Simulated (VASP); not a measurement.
# LiNbO3 (R3c) in VASP: further runs

LiNbO3 is run at these levels: LDA; tasks: single point.

Program: VASP 6.6.1. These are calculated values, not measurements. Logs are shortened: lines on timing, memory, paths and dates and some standing lists are left out, and cuts for length are marked.

**1. The cell of the first run**

The structure is trigonal, space group R3c (No. 161). The conventional cell has a = 5.202 Å, b = 5.202 Å, c = 13.610 Å, α = 90.00°, β = 90.00°, γ = 120.00°. Within 2.7 Å of Li (site symmetry 3) lie 6 O at 2.05 to 2.24 Å. Within 2.5 Å of Nb (site symmetry 3) lie 6 O at 1.92 to 2.11 Å. Within 2.5 Å of O (site symmetry 1) lie 2 Nb at 1.92 to 2.11 Å and 2 Li at 2.05 to 2.24 Å.

**2. Single point, LDA (10.63 Å³/atom)**

INCAR reads:

```
PREC = Accurate
ENCUT = 750
EDIFF = 1E-6
ISMEAR = 0
SIGMA = 0.05
LREAL = False
LASPH = True
NELM = 120
ALGO = Normal
ISIF = 2
LWAVE = False
LCHARG = False
GGA = CA
NBANDS = 45
GGA_COMPAT = False
```

KPOINTS reads:

```
regular mesh
0
Gamma
  6 6 6
```

POSCAR reads:

```
LiNbO3
1.0
    2.6008177474      1.5015828266      4.5365197029
   -2.6008177474      1.5015828266      4.5365197029
    0.0000000000     -3.0031656532      4.5365197029
Li Nb O
2 2 6
Direct
    0.2820532489      0.2820532489      0.2820532489
    0.7820532489      0.7820532489      0.7820532489
    0.9985425380      0.9985425380      0.9985425380
    0.4985425380      0.4985425380      0.4985425380
    0.1062571809      0.3667678423      0.7180491900
    0.7180491900      0.1062571809      0.3667678423
    0.3667678423      0.7180491900      0.1062571809
    0.2180491900      0.8667678423      0.6062571809
    0.8667678423      0.6062571809      0.2180491900
    0.6062571809      0.2180491900      0.8667678423
```

Potentials or basis: VASP PAW LDA potentials, release 64 (Li_sv, Nb_sv, O).

On the command line:

```
$ cat potpaw_LDA.64/Li_sv/POTCAR potpaw_LDA.64/Nb_sv/POTCAR potpaw_LDA.64/O/POTCAR > POTCAR
$ mpirun -np 1 vasp_std > vasp.out
```

OUTCAR:

```text
PREC = Accurate
   ENCUT = 750
   EDIFF = 1E-6
   ISMEAR = 0
   LREAL = False
   LASPH = True
   NELM = 120
   ISIF = 2
   GGA = CA

 ion  position               nearest neighbor table
   1  0.282  0.282  0.282-   9 2.05  10 2.05   8 2.05   6 2.24   7 2.24   5 2.24
   2  0.782  0.782  0.782-   5 2.05   6 2.05   7 2.05  10 2.24   8 2.24   9 2.24
   3  0.999  0.999  0.999-   7 1.92   6 1.92   5 1.92  10 2.11   8 2.11   9 2.11
   4  0.499  0.499  0.499-   8 1.92  10 1.92   9 1.92   6 2.11   7 2.11   5 2.11
   5  0.106  0.367  0.718-   3 1.92   2 2.05   4 2.11   1 2.24
   6  0.718  0.106  0.367-   3 1.92   2 2.05   4 2.11   1 2.24
   7  0.367  0.718  0.106-   3 1.92   2 2.05   4 2.11   1 2.24
   8  0.218  0.867  0.606-   4 1.92   1 2.05   3 2.11   2 2.24
   9  0.867  0.606  0.218-   4 1.92   1 2.05   3 2.11   2 2.24
  10  0.606  0.218  0.867-   4 1.92   1 2.05   3 2.11   2 2.24

  LATTYP: Found a trigonal (rhomboedric) cell.
 ALAT       =     5.4404976753
 COS(alpha) =     0.5429406711

  Lattice vectors:

 A1 = (   2.6008177474,   1.5015828266,   4.5365197029)
 A2 = (  -2.6008177474,   1.5015828266,   4.5365197029)
 A3 = (   0.0000000000,  -3.0031656532,   4.5365197029)

Analysis of symmetry for initial positions (statically):
=====================================================================
 Subroutine PRICEL returns:
 Original cell was already a primitive cell.

 Routine SETGRP: Setting up the symmetry group for a
 trigonal (rhombohedral) supercell.

 Subroutine GETGRP returns: Found  6 space group operations
 (whereof  3 operations were pure point group operations)
 out of a pool of 12 trial point group operations.

The static configuration has the point symmetry C_3 .
 The point group associated with its full space group is C_3v.

Analysis of symmetry for dynamics (positions and initial velocities):
=====================================================================
 Subroutine PRICEL returns:
 Original cell was already a primitive cell.

 Routine SETGRP: Setting up the symmetry group for a
 trigonal (rhombohedral) supercell.

 Subroutine GETGRP returns: Found  6 space group operations
 (whereof  3 operations were pure point group operations)
 out of a pool of 12 trial point group operations.

The dynamic configuration has the point symmetry C_3 .
 The point group associated with its full space group is C_3v.

[... 121 lines left out ...]
   ISYM   =      2    0-nonsym 1-usesym 2-fastsym
   POTIM  = 0.5000    time-step for ionic-motion
   TEBEG  =    0.0;   TEEND  =   0.0 temperature during run
   PSTRESS=    0.0 pullay stress
   NELECT =      68.0000    total number of electrons
   NUPDOWN=      -1.0000    fix difference up-down
   EMIN   =  10.00;   EMAX   =-10.00  energy-range for DOS
   EFERMI =   0.00;   METHOD = LEGACY
   ISMEAR =     0;   SIGMA  =   0.05  broadening in eV -4-tet -1-fermi 0-gaus
   EFERMI_NEDOS =   21; number of points for ismear=-14 and -15
   IALGO  =     38    algorithm
   IMIX   =      4    mixing-type and parameters
     AMIX     =   0.40;   BMIX     =  1.00
     AMIX_MAG =   1.60;   BMIX_MAG =  1.00
  volume/ion in A,a.u.               =      10.63        71.73
  Fermi-wavevector in a.u.,A,eV,Ry     =   1.410588  2.665624 27.072291  1.989757
  Thomas-Fermi vector in A             =   2.532526
   LORBIT       =      0    0 simple, 1 ext, 2 COOP (PROOUT), +10 PAW based schemes
   GGA     = CA    functional components
   LHFCALC =     F    Hartree Fock is set to
   AEXX    =    0.0000 exact exchange contribution
   IVDW    =     0    specifies the selected vdW correction
   LEPSILON=     F    determine dielectric tensor
   LRPA    =     F    only Hartree local field effects (RPA)
 non-spin polarized calculation
 Gauss-broadening in eV      SIGMA  =   0.05
  energy-cutoff  :      750.00
  volume of cell :      106.30
 maximum number of plane-waves:      5003
 NGX is ok and might be reduce to    50

 number of electron      68.0000000 magnetization

 Free energy of the ion-electron system (eV)
  ---------------------------------------------------
  ext. energy  EPLUGINS =         0.00000000
  ---------------------------------------------------
  free energy    TOTEN  =       -87.44692749 eV

  energy without entropy =      -87.44692749  energy(sigma->0) =      -87.44692749

 E-fermi :   3.6037     XC(G=0): -11.3542

 val. band max:        3.2825569557   @ k =   0.1667   0.1667   0.1667
 cond. band min:       6.5629103126   @ k =   0.5000   0.3333   0.0000
 fundamental gap:      3.2803533569
 Fermi energy:         3.6037180133

 k-point     1 :       0.0000    0.0000    0.0000
  band No.  band energies     occupation
      1     -50.6782      2.00000
      2     -50.6627      2.00000
      3     -38.0481      2.00000
      4     -38.0447      2.00000
      5     -27.1080      2.00000
      6     -27.1080      2.00000
[... 1141 lines left out ...]
     44      12.6330      0.00000
     45      13.5164      0.00000

 [... further k-points ...]

------------------------ aborting loop because EDIFF is reached ----------------------------------------

  FORCE on cell =-STRESS in cart. coord.  units (eV):
  Direction    XX          YY          ZZ          XY          YZ          ZX
  --------------------------------------------------------------------------------------
  -------------------------------------------------------------------------------------
  Total       -8.4044206     -8.4044206     -3.9596470      0.0000000      0.0000000      0.0000000
  in kB     -126.6733029   -126.6733029    -59.6806830      0.0000000      0.0000000      0.0000000
  external PRESSURE =    -104.3424296 kB  Pullay stress =       0.0000000 kB

 VOLUME and BASIS-vectors are now :
 -----------------------------------------------------------------------------
  energy-cutoff  :      750.00
  volume of cell :      106.30
      direct lattice vectors                 reciprocal lattice vectors
     2.600817747  1.501582827  4.536519703     0.192247227  0.110993988  0.073477766
    -2.600817747  1.501582827  4.536519703    -0.192247227  0.110993988  0.073477766
     0.000000000 -3.003165653  4.536519703     0.000000000 -0.221987977  0.073477766

 POSITION                                       TOTAL-FORCE (eV/Angst)
 -----------------------------------------------------------------------------------
      0.00000      0.00000      3.83862        -0.000000      0.000000     -0.062266
      0.00000      0.00000     10.64340        -0.000000      0.000000     -0.062266
      0.00000      0.00000     13.58972        -0.000000      0.000000      0.282912
      0.00000      0.00000      6.78494        -0.000000      0.000000      0.282912
     -0.67754     -1.44613      5.40333         0.492016     -0.351228     -0.073549
      1.59116      0.13630      5.40333         0.058164      0.601713     -0.073549
     -0.91362      1.30983      5.40333        -0.550181     -0.250485     -0.073549
     -1.68720     -0.19175      7.67159         0.550181     -0.250485     -0.073549
      0.67754      1.55703      7.67159        -0.492016     -0.351228     -0.073549
      1.00966     -1.36528      7.67159        -0.058164      0.601713     -0.073549
 -----------------------------------------------------------------------------------
    total drift:                                0.000000      0.000000     -0.000610

  FREE ENERGIE OF THE ION-ELECTRON SYSTEM (eV)
  ---------------------------------------------------
  free  energy   TOTEN  =       -87.4469274923 eV

  energy  without entropy=      -87.4469274923  energy(sigma->0) =      -87.44692749
```

OSZICAR:

```text
N       E                     dE             d eps       ncg     rms          rms(c)
DAV:   1     0.965445697905E+03    0.96545E+03   -0.43150E+04  2880   0.208E+03
DAV:   2    -0.506964994011E+01   -0.97052E+03   -0.93379E+03  3510   0.656E+02
DAV:   3    -0.993958836900E+02   -0.94326E+02   -0.93336E+02  4840   0.193E+02
DAV:   4    -0.105287641998E+03   -0.58918E+01   -0.58710E+01  5360   0.384E+01
DAV:   5    -0.105710322649E+03   -0.42268E+00   -0.42243E+00  4376   0.822E+00    0.263E+01
DAV:   6    -0.878759369797E+02    0.17834E+02   -0.77497E+01  4288   0.544E+01    0.958E+00
DAV:   7    -0.875764968065E+02    0.29944E+00   -0.87390E+00  4928   0.182E+01    0.526E+00
DAV:   8    -0.874593610386E+02    0.11714E+00   -0.87249E-01  4680   0.671E+00    0.175E+00
DAV:   9    -0.874507168855E+02    0.86442E-02   -0.14469E-01  4496   0.329E+00    0.109E+00
DAV:  10    -0.874470960972E+02    0.36208E-02   -0.32598E-02  4352   0.157E+00    0.144E-01
DAV:  11    -0.874469071619E+02    0.18894E-03   -0.32959E-03  4872   0.428E-01    0.432E-02
DAV:  12    -0.874469338272E+02   -0.26665E-04   -0.26502E-04  4792   0.141E-01    0.255E-02
DAV:  13    -0.874469265096E+02    0.73176E-05   -0.36279E-05  4995   0.307E-02    0.150E-02
DAV:  14    -0.874469301244E+02   -0.36148E-05   -0.44387E-06  3032   0.175E-02    0.959E-03
DAV:  15    -0.874469274184E+02    0.27059E-05   -0.36942E-06  3198   0.241E-02    0.331E-03
DAV:  16    -0.874469274923E+02   -0.73856E-07   -0.82462E-07  1915   0.598E-03
   1 F= -.87446927E+02 E0= -.87446927E+02  d E =-.631292E-21
```

It took 8.6 min on 1 thread of Oxide Virtual Turin-like, shared host; peak memory 0.37 GiB.

Results:

| Item | Value |
| --- | --- |
| Free energy | -87.4469 eV |
| Pressure | -10.4 GPa |
| Largest force | 0.609 eV/Å |
| Band gap on the k mesh | 3.28 eV (least direct gap 3.34 eV) |

Forces in eV/Å, atoms in the order of the input:
```
Li   0.000  0.000 -0.062
Li   0.000  0.000 -0.062
Nb   0.000  0.000  0.283
Nb   0.000  0.000  0.283
O    0.492 -0.351 -0.074
O    0.058  0.602 -0.074
O   -0.550 -0.250 -0.074
O    0.550 -0.250 -0.074
O   -0.492 -0.351 -0.074
O   -0.058  0.602 -0.074
```

Stress tensor (GPa, compression positive):
```
-12.67   0.00   0.00
  0.00 -12.67   0.00
  0.00   0.00  -5.97
```

Caveat: the stress differs along the axes, from -13 to -6 GPa. A k mesh can miss the band edges.

**3. Single point, LDA (10.63 Å³/atom)**

INCAR reads:

```
PREC = Accurate ; ENCUT = 750
EDIFF = 1E-6 ; ISMEAR = 0
SIGMA = 0.05 ; LREAL = F
LASPH = T ; NELM = 120
ALGO = Normal ; ISIF = 2
LWAVE = F ; LCHARG = T
GGA = CA ; LELF = T
LVHAR = T ; NBANDS = 45
GGA_COMPAT = F
```

KPOINTS is that of step 2.

POSCAR: that of step 2 with these lines changed.

```diff
@@ -2,5 +2,5 @@
 1.0
-    2.6008177474      1.5015828266      4.5365197029
-   -2.6008177474      1.5015828266      4.5365197029
-    0.0000000000     -3.0031656532      4.5365197029
+    2.5187126457      1.4541794241      4.8371036791
+   -2.5187126457      1.4541794241      4.8371036791
+    0.0000000000     -2.9083588481      4.8371036791
 Li Nb O
```

Potentials or basis: VASP PAW LDA potentials, release 64 (Li_sv, Nb_sv, O).

On the command line:

```
$ cat potpaw_LDA.64/Li_sv/POTCAR potpaw_LDA.64/Nb_sv/POTCAR potpaw_LDA.64/O/POTCAR > POTCAR
$ mpirun -np 1 vasp_std > vasp.out
```

Run time: 7.8 min. Hardware: 1 thread of Oxide Virtual Turin-like, shared host; peak memory 0.37 GiB.

Results (log left out):

| Quantity | Value |
| --- | --- |
| Free energy | -87.3743 eV |
| Pressure | -9.0 GPa |
| Largest force | 0.413 eV/Å |
| Band gap on the k mesh | 3.23 eV |

Forces on the atoms (eV/Å):
```
Li   0.000  0.000  0.052
Li   0.000  0.000  0.052
Nb   0.000  0.000  0.285
Nb   0.000  0.000  0.285
O    0.232 -0.323 -0.112
O    0.163  0.363 -0.112
O   -0.396 -0.040 -0.112
O    0.396 -0.040 -0.112
O   -0.232 -0.323 -0.112
O   -0.163  0.363 -0.112
```

Stress tensor (GPa, compression positive):
```
 -5.57   0.00   0.00
  0.00  -5.57   0.00
  0.00   0.00 -15.75
```

Levels at points of the mesh, in eV from the valence-band top:
| k point | band 32 | band 33 | band 34 | band 35 | band 36 | band 37 |
| --- | --- | --- | --- | --- | --- | --- |
| (0.00, 0.00, 0.00) | -0.61 | 0.00 | 0.00 | 3.23 | 3.23 | 3.87 |
| (0.50, 0.00, 0.00) | -0.40 | -0.25 | -0.25 | 3.62 | 3.62 | 4.46 |
| (0.50, 0.50, 0.00) | -0.74 | -0.48 | -0.23 | 3.34 | 3.80 | 4.27 |
| (0.50, 0.50, 0.50) | -0.26 | -0.26 | -0.26 | 4.54 | 4.54 | 4.56 |

Caveat: the stress differs along the axes, from -16 to -6 GPa. A k mesh can miss the band edges.

**4. Single point, LDA (10.63 Å³/atom)**

INCAR reads:

```
PREC = Accurate
ENCUT = 750
EDIFF = 1E-6
ISMEAR = 0
SIGMA = 0.05
LREAL = F
LASPH = T
NELM = 120
ALGO = Normal
ISIF = 2
LWAVE = F
LCHARG = F
GGA = CA
NBANDS = 45
GGA_COMPAT = F
```

KPOINTS reads:

```
Automatic mesh
0
Gamma
  6 6 6
```

POSCAR: that of step 3 with these lines changed.

```diff
@@ -2,5 +2,5 @@
 1.0
-    2.5187126457      1.4541794241      4.8371036791
-   -2.5187126457      1.4541794241      4.8371036791
-    0.0000000000     -2.9083588481      4.8371036791
+    2.6287430834      1.5177055269      4.4406480661
+   -2.6287430834      1.5177055269      4.4406480661
+    0.0000000000     -3.0354110537      4.4406480661
 Li Nb O
```

Potentials or basis: VASP PAW LDA potentials, release 64 (Li_sv, Nb_sv, O).

On the command line:

```
$ cat potpaw_LDA.64/Li_sv/POTCAR potpaw_LDA.64/Nb_sv/POTCAR potpaw_LDA.64/O/POTCAR > POTCAR
$ mpirun -np 1 vasp_std > vasp.out
```

OUTCAR:

```text
PREC = Accurate
   ENCUT = 750
   EDIFF = 1E-6
   ISMEAR = 0
   LREAL = F
   LASPH = T
   NELM = 120
   ISIF = 2
   GGA = CA

 ion  position               nearest neighbor table
   1  0.282  0.282  0.282-   9 2.06  10 2.06   8 2.06   6 2.23   5 2.23   7 2.23
   2  0.782  0.782  0.782-   5 2.06   6 2.06   7 2.06  10 2.23   9 2.23   8 2.23
   3  0.999  0.999  0.999-   7 1.92   6 1.92   5 1.92  10 2.11   8 2.11   9 2.11
   4  0.499  0.499  0.499-   8 1.92  10 1.92   9 1.92   6 2.11   7 2.11   5 2.11
   5  0.106  0.367  0.718-   3 1.92   2 2.06   4 2.11   1 2.23
   6  0.718  0.106  0.367-   3 1.92   2 2.06   4 2.11   1 2.23
   7  0.367  0.718  0.106-   3 1.92   2 2.06   4 2.11   1 2.23
   8  0.218  0.867  0.606-   4 1.92   1 2.06   3 2.11   2 2.23
   9  0.867  0.606  0.218-   4 1.92   1 2.06   3 2.11   2 2.23
  10  0.606  0.218  0.867-   4 1.92   1 2.06   3 2.11   2 2.23

  LATTYP: Found a trigonal (rhomboedric) cell.
 ALAT       =     5.3789474353
 COS(alpha) =     0.5223259141

  Lattice vectors:

 A1 = (   2.6287430834,   1.5177055269,   4.4406480661)
 A2 = (  -2.6287430834,   1.5177055269,   4.4406480661)
[... 206 lines left out ...]
      4     -38.0675      2.00000
      5     -27.1090      2.00000
      6     -27.1090      2.00000
[... 1141 lines left out ...]
     44      12.6233      0.00000
     45      13.4732      0.00000

 [... further k-points ...]

------------------------ aborting loop because EDIFF is reached ----------------------------------------

  FORCE on cell =-STRESS in cart. coord.  units (eV):
  Direction    XX          YY          ZZ          XY          YZ          ZX
  --------------------------------------------------------------------------------------
  -------------------------------------------------------------------------------------
  Total      -10.0248425    -10.0248425     -1.8968683      0.0000000     -0.0000000      0.0000000
  in kB     -151.0966636   -151.0966636    -28.5900221      0.0000000     -0.0000000      0.0000000
  external PRESSURE =    -110.2611164 kB  Pullay stress =       0.0000000 kB

 VOLUME and BASIS-vectors are now :
 -----------------------------------------------------------------------------
  energy-cutoff  :      750.00
  volume of cell :      106.30
      direct lattice vectors                 reciprocal lattice vectors
     2.628743083  1.517705527  4.440648066     0.190204970  0.109814891  0.075064119
    -2.628743083  1.517705527  4.440648066    -0.190204970  0.109814891  0.075064119
     0.000000000 -3.035411054  4.440648066     0.000000000 -0.219629782  0.075064119

 POSITION                                       TOTAL-FORCE (eV/Angst)
 -----------------------------------------------------------------------------------
      0.00000      0.00000      3.75750        -0.000000     -0.000000     -0.130886
      0.00000      0.00000     10.41847        -0.000000     -0.000000     -0.130886
      0.00000      0.00000     13.30253        -0.000000      0.000000      0.334870
      0.00000      0.00000      6.64156        -0.000000      0.000000      0.334870
     -0.68482     -1.46166      5.28914         0.583120     -0.357939     -0.067995
      1.60824      0.13776      5.28914         0.018424      0.683966     -0.067995
     -0.92343      1.32390      5.28914        -0.601544     -0.326027     -0.067995
     -1.70531     -0.19381      7.50947         0.601544     -0.326027     -0.067995
      0.68482      1.57375      7.50947        -0.583120     -0.357939     -0.067995
      1.02050     -1.37994      7.50947        -0.018424      0.683966     -0.067995
 -----------------------------------------------------------------------------------
    total drift:                                0.000000      0.000000     -0.000432

  FREE ENERGIE OF THE ION-ELECTRON SYSTEM (eV)
  ---------------------------------------------------
  free  energy   TOTEN  =       -87.3125569866 eV

  energy  without entropy=      -87.3125569866  energy(sigma->0) =      -87.31255699
```

Wall time 9.3 min (1 thread of Oxide Virtual Turin-like, shared host); peak memory 0.36 GiB.

What came out:

- Free energy: -87.3126 eV
- Pressure: -11.0 GPa
- Largest force: 0.688 eV/Å
- Band gap on the k mesh: 3.24 eV (least direct gap 3.32 eV)

Forces on the atoms (eV/Å):
```
Li   0.000  0.000 -0.131
Li   0.000  0.000 -0.131
Nb   0.000  0.000  0.335
Nb   0.000  0.000  0.335
O    0.583 -0.358 -0.068
O    0.018  0.684 -0.068
O   -0.602 -0.326 -0.068
O    0.602 -0.326 -0.068
O   -0.583 -0.358 -0.068
O   -0.018  0.684 -0.068
```

Stress tensor (GPa, compression positive):
```
-15.11   0.00   0.00
  0.00 -15.11   0.00
  0.00   0.00  -2.86
```

Levels at points of the mesh, in eV from the valence-band top:
| k point | band 32 | band 33 | band 34 | band 35 | band 36 | band 37 |
| --- | --- | --- | --- | --- | --- | --- |
| (0.00, 0.00, 0.00) | -0.23 | -0.04 | -0.04 | 3.29 | 3.29 | 3.45 |
| (0.50, 0.00, 0.00) | -0.22 | -0.11 | -0.11 | 3.68 | 3.68 | 4.40 |
| (0.50, 0.50, 0.00) | -0.46 | -0.39 | -0.24 | 3.30 | 3.79 | 4.21 |
| (0.50, 0.50, 0.50) | -0.33 | -0.33 | -0.33 | 4.19 | 4.19 | 4.56 |

Caveat: the stress differs along the axes, from -15 to -3 GPa.

**5. Summary**

```tsv
cell	gap on the mesh (eV)	pressure (GPa)	largest force (eV/Å)
a = 5.440 Å, angles 57.1°, 10 atoms	3.28	-10.4	0.61
a = 5.644 Å, angles 53.0°, 10 atoms	3.23	-9.0	0.41
a = 5.379 Å, angles 58.5°, 10 atoms	3.24	-11.0	0.69
```

Alike in all rows: task single point; level LDA; potentials or basis VASP PAW LDA potentials, release 64 (Li_sv, Nb_sv, O); no spin polarisation; k mesh 6 × 6 × 6; cutoff (eV) 750; smearing gaussian 0.05 eV.

Caveats: the stress differs along the axes, from -13 to -6 GPa (at least some runs); the stress differs along the axes, from -16 to -6 GPa (at least some runs); the stress differs along the axes, from -15 to -3 GPa (at least some runs).

Total energies depend on the potentials used, so only differences within one code and one set of settings carry meaning.
